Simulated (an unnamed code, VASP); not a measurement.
# Si3Bi: VASP beside the unnamed code

```
CELL_PARAMETERS angstrom
2.11027 -2.33662 0.00000
2.11027 2.33662 0.00000
0.00000 0.00000 8.16983
ATOMIC_POSITIONS crystal
Si 0.50000 0.50000 0.67264
Si 0.00000 0.00000 0.50000
Si 0.50000 0.50000 0.32736
Bi 0.00000 0.00000 0.00000
```

Change from the starting cell: species swapped into the ReW3 type (Cmmm, No. 65).

Alike in both runs: functional PBE; k mesh 6 × 6 × 2; occupations gaussian, width 0.1 eV; no spin polarisation.

The unnamed code relaxed the structure, and its values are those at the end. VASP's run is a single point on that final structure, the one shown.

```csv
,VASP,unnamed code
version,VASP 6.6.1,unnamed code
potentials or method,"VASP PAW PBE potentials, release 64 (Si, Bi_d)","scalar-relativistic, plane waves, PAW"
plane-wave cutoff (eV),520,420
valence electrons in the cell,27,27
```

The unnamed code gave:

| Quantity | Value |
| --- | --- |
| gap on the k mesh at the Fermi level (eV) | none |
| pressure (GPa) | -0.1 |
| rms of the force components (eV/Å) | 0.000 |

Estimate VASP's values.

gap on the k mesh at the Fermi level (eV): none; pressure (GPa): -0.1; rms of the force components (eV/Å): 0.004.

A gap of «none» marks a metal or a gap that the smearing closes.

The k mesh is coarse, so the values compare programs but aren't converged. Spin-orbit coupling is off throughout.

Run times:

- unnamed code: 21 s of wall time on 1 thread of an Intel Xeon 6975P-C (Granite Rapids), started by `dft run input.yaml --threads 1 --pin off --max-ram 2560MiB --backend cpu --events-out ev --progress --plain --runs-dir out`.

Each run was timed once on a host shared with other jobs, which can slow it. The unnamed code's time covers its whole relaxation, of 18 steps. The unnamed code was a development build.
